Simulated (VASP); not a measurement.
# RhN (P-6m2) in VASP: single point with PBE

Aim: the single point of RhN with PBE.

All numbers are computed with VASP 6.6.1; they aren't measurements. Logs are shortened: lines on timing, memory, paths and dates and some standing lists are left out, and cuts for length are marked.

### 1 The cell of the first run

It takes space group P-6m2 (No. 187, hexagonal). The conventional cell has a = 2.963 Å, b = 2.963 Å, c = 2.892 Å, α = 90.00°, β = 90.00°, γ = 120.00°. Rh (site symmetry -6m2) has 6 N at 2.24 Å and 8 Rh at 2.89 to 2.96 Å within 3.0 Å. N (site symmetry -6m2) has 6 Rh at 2.24 Å and 8 N at 2.89 to 2.96 Å within 3.0 Å.

### 2 Single point, PBE

INCAR

```
SYSTEM = RhN
PREC = Accurate
ENCUT = 600
EDIFF = 1E-6
ISMEAR = -1
SIGMA = 0.05
LREAL = .FALSE.
LASPH = .TRUE.
NELM = 120
ALGO = Normal
ISIF = 2
LWAVE = .FALSE.
LCHARG = .FALSE.
GGA = PE
NBANDS = 17
GGA_COMPAT = .FALSE.
```

KPOINTS

```
regular mesh
0
G
  10 10 9
  0 0 0
```

POSCAR

```
RhN
1.0
    2.9628278700      0.0000000000      0.0000000000
   -1.4814139400      2.5658842000      0.0000000000
    0.0000000000      0.0000000000      2.8915732100
Rh N
1 1
Direct
    0.0000000000      0.0000000000      0.0000000000
    0.6666666667      0.3333333333      0.5000000000
```

Potentials or basis: VASP PAW PBE potentials, release 64 (Rh_pv, N).

Command:

```console
$ cat potpaw_PBE.64/Rh_pv/POTCAR potpaw_PBE.64/N/POTCAR > POTCAR
$ mpirun -np 1 vasp_std > vasp.out
```

OUTCAR:

```text
SYSTEM = RhN
   PREC = Accurate
   ENCUT = 600
   EDIFF = 1E-6
   ISMEAR = -1
   LREAL = .FALSE.
   LASPH = .TRUE.
   NELM = 120
   ISIF = 2
   GGA = PE

 ion  position               nearest neighbor table
   1  0.000  0.000  0.000-   2 2.24   2 2.24   2 2.24   2 2.24   2 2.24   2 2.24
   2  0.667  0.333  0.500-   1 2.24   1 2.24   1 2.24   1 2.24   1 2.24   1 2.24

  LATTYP: Found a hexagonal cell.
 ALAT       =     2.9628278700
 C/A-ratio  =     0.9759504557

  Lattice vectors:

 A1 = (   2.9628278700,   0.0000000000,   0.0000000000)
 A2 = (  -1.4814139400,   2.5658842000,   0.0000000000)
 A3 = (   0.0000000000,   0.0000000000,   2.8915732100)

Analysis of symmetry for initial positions (statically):
=====================================================================
 Subroutine PRICEL returns:
 Original cell was already a primitive cell.

 Routine SETGRP: Setting up the symmetry group for a
 hexagonal supercell.

 Subroutine GETGRP returns: Found 12 space group operations
 (whereof 12 operations were pure point group operations)
 out of a pool of 24 trial point group operations.

The static configuration has the point symmetry D_3h.

Analysis of symmetry for dynamics (positions and initial velocities):
=====================================================================
 Subroutine PRICEL returns:
 Original cell was already a primitive cell.

 Routine SETGRP: Setting up the symmetry group for a
 hexagonal supercell.

 Subroutine GETGRP returns: Found 12 space group operations
 (whereof 12 operations were pure point group operations)
 out of a pool of 24 trial point group operations.

The dynamic configuration has the point symmetry D_3h.

 Subroutine INISYM returns: Found 12 space group operations
 (whereof 12 operations are pure point group operations),
 and found     1 'primitive' translations

----------------------------------------------------------------------------------------

                                     Primitive cell

  volume of cell :      21.9825

  direct lattice vectors                    reciprocal lattice vectors
     2.962827870  0.000000000  0.000000000     0.337515389  0.194864601  0.000000000
    -1.481413940  2.565884200  0.000000000     0.000000000  0.389729201  0.000000000
     0.000000000  0.000000000  2.891573210     0.000000000  0.000000000  0.345832503

  length of vectors
     2.962827870  2.962827870  2.891573210     0.389729201  0.389729201  0.345832503

[... 79 lines left out ...]
   NELM   =    120;   NELMIN=  2; NELMDL= -5     # of ELM steps
   EDIFF  = 0.1E-05   stopping-criterion for ELM
   LREAL  =      F    real-space projection
   EDIFFG = 0.1E-04   stopping-criterion for IOM
   NSW    =      0    number of steps for IOM
   IBRION =     -1    ionic relax: 0-MD 1-quasi-New 2-CG
   NFREE  =      0    steps in history (QN), initial steepest desc. (CG)
   ISIF   =      2    stress and relaxation
   ISYM   =      2    0-nonsym 1-usesym 2-fastsym
   POTIM  = 0.5000    time-step for ionic-motion
   TEBEG  =    0.0;   TEEND  =   0.0 temperature during run
   PSTRESS=    0.0 pullay stress
   NELECT =      20.0000    total number of electrons
   NUPDOWN=      -1.0000    fix difference up-down
   EMIN   =  10.00;   EMAX   =-10.00  energy-range for DOS
   EFERMI =   0.00;   METHOD = LEGACY
   ISMEAR =    -1;   SIGMA  =   0.05  broadening in eV -4-tet -1-fermi 0-gaus
   EFERMI_NEDOS =   21; number of points for ismear=-14 and -15
   IALGO  =     38    algorithm
   IMIX   =      4    mixing-type and parameters
     AMIX     =   0.40;   BMIX     =  1.00
     AMIX_MAG =   1.60;   BMIX_MAG =  1.00
  volume/ion in A,a.u.               =      10.99        74.17
  Fermi-wavevector in a.u.,A,eV,Ry     =   1.586325  2.997720 34.238085  2.516428
  Thomas-Fermi vector in A             =   2.685654
   LORBIT       =      0    0 simple, 1 ext, 2 COOP (PROOUT), +10 PAW based schemes
   GGA     = PE    functional components
   LHFCALC =     F    Hartree Fock is set to
   AEXX    =    0.0000 exact exchange contribution
   IVDW    =     0    specifies the selected vdW correction
   LEPSILON=     F    determine dielectric tensor
   LRPA    =     F    only Hartree local field effects (RPA)
 non-spin polarized calculation
  energy-cutoff  :      600.00
  volume of cell :       21.98
 maximum number of plane-waves:       746
 NGX is ok and might be reduce to    24

 number of electron      19.9999996 magnetization

 Free energy of the ion-electron system (eV)
  ---------------------------------------------------
  ext. energy  EPLUGINS =         0.00000000
  ---------------------------------------------------
  free energy    TOTEN  =       -13.44285378 eV

  energy without entropy =      -13.42186239  energy(sigma->0) =      -13.43235809

 E-fermi :   9.4412     XC(G=0): -13.1333

 val. band max:        9.4375875169   @ k =   0.2000   0.2000   0.4444
 cond. band min:       9.4421888359   @ k =   0.4000   0.2000   0.4444
 fundamental gap:      0.0046013190
 Fermi energy:         9.4411769101

 k-point     1 :       0.0000    0.0000    0.0000
  band No.  band energies     occupation
      1     -37.3484      2.00000
      2     -37.2055      2.00000
      3     -37.2055      2.00000
      4      -6.9491      2.00000
      5       4.8493      2.00000
      6       4.9203      2.00000
[... 457 lines left out ...]
      4      -5.2764      2.00000
      5       2.4558      2.00000
      6       4.3539      2.00000
[... 9 lines left out ...]
     16      26.4324      0.00000
     17      27.2463      0.00000

 [... further k-points ...]

------------------------ aborting loop because EDIFF is reached ----------------------------------------

  FORCE on cell =-STRESS in cart. coord.  units (eV):
  Direction    XX          YY          ZZ          XY          YZ          ZX
  --------------------------------------------------------------------------------------
  -------------------------------------------------------------------------------------
  Total       -1.2664646     -1.2664646     -1.8858027      0.0000000     -0.0000000      0.0000000
  in kB      -92.3051588    -92.3051586   -137.4450729      0.0000002     -0.0000000      0.0000000
  external PRESSURE =    -107.3517968 kB  Pullay stress =       0.0000000 kB

 VOLUME and BASIS-vectors are now :
 -----------------------------------------------------------------------------
  energy-cutoff  :      600.00
  volume of cell :       21.98
      direct lattice vectors                 reciprocal lattice vectors
     2.962827870  0.000000000  0.000000000     0.337515389  0.194864601  0.000000000
    -1.481413940  2.565884200  0.000000000     0.000000000  0.389729201  0.000000000
     0.000000000  0.000000000  2.891573210     0.000000000  0.000000000  0.345832503

 POSITION                                       TOTAL-FORCE (eV/Angst)
 -----------------------------------------------------------------------------------
      0.00000      0.00000      0.00000         0.000000      0.000000      0.000000
      1.48141      0.85529      1.44579        -0.000000     -0.000000      0.000000
 -----------------------------------------------------------------------------------
    total drift:                               -0.000000      0.000000      0.000000

  FREE ENERGIE OF THE ION-ELECTRON SYSTEM (eV)
  ---------------------------------------------------
  free  energy   TOTEN  =       -13.4428537770 eV

  energy  without entropy=      -13.4218623943  energy(sigma->0) =      -13.43235809
```

OSZICAR:

```text
N       E                     dE             d eps       ncg     rms          rms(c)
DAV:   1     0.180378360835E+03    0.18038E+03   -0.13182E+04  2380   0.140E+03
DAV:   2    -0.103404599825E+02   -0.19072E+03   -0.18522E+03  2741   0.394E+02
DAV:   3    -0.152164816502E+02   -0.48760E+01   -0.48398E+01  2653   0.674E+01
DAV:   4    -0.152456331801E+02   -0.29152E-01   -0.29144E-01  2814   0.546E+00
DAV:   5    -0.152459359971E+02   -0.30282E-03   -0.30281E-03  2721   0.527E-01    0.171E+01
DAV:   6    -0.153079573884E+02   -0.62021E-01   -0.10413E+01  2516   0.371E+01    0.141E+01
DAV:   7    -0.134478807543E+02    0.18601E+01   -0.40975E+00  2473   0.224E+01    0.632E+00
DAV:   8    -0.134441528815E+02    0.37279E-02   -0.22798E-01  2423   0.374E+00    0.144E+00
DAV:   9    -0.134433033311E+02    0.84955E-03   -0.28583E-03  2671   0.533E-01    0.298E-01
DAV:  10    -0.134428579898E+02    0.44534E-03   -0.22345E-03  2558   0.467E-01    0.766E-02
DAV:  11    -0.134428619077E+02   -0.39179E-05   -0.99118E-05  2705   0.111E-01    0.237E-02
DAV:  12    -0.134428535262E+02    0.83815E-05   -0.22016E-05  2719   0.551E-02    0.469E-03
DAV:  13    -0.134428537770E+02   -0.25085E-06   -0.12818E-06  2100   0.104E-02
   1 F= -.13442854E+02 E0= -.13432358E+02  d E =-.209914E-01
```

Run time: 23 s. Hardware: 1 thread of Intel Xeon 8259CL, shared host; peak memory 0.16 GiB.

What came out:

```
Free energy            : -13.4429 eV
Pressure               : -10.7 GPa
Band gap on the k mesh : zero (bands 10 and 11 overlap by 0.87 eV)
```

Stress tensor (GPa, compression positive):
```
 -9.23   0.00   0.00
  0.00  -9.23   0.00
  0.00   0.00 -13.74
```

Caveat: the cell stands under tension.
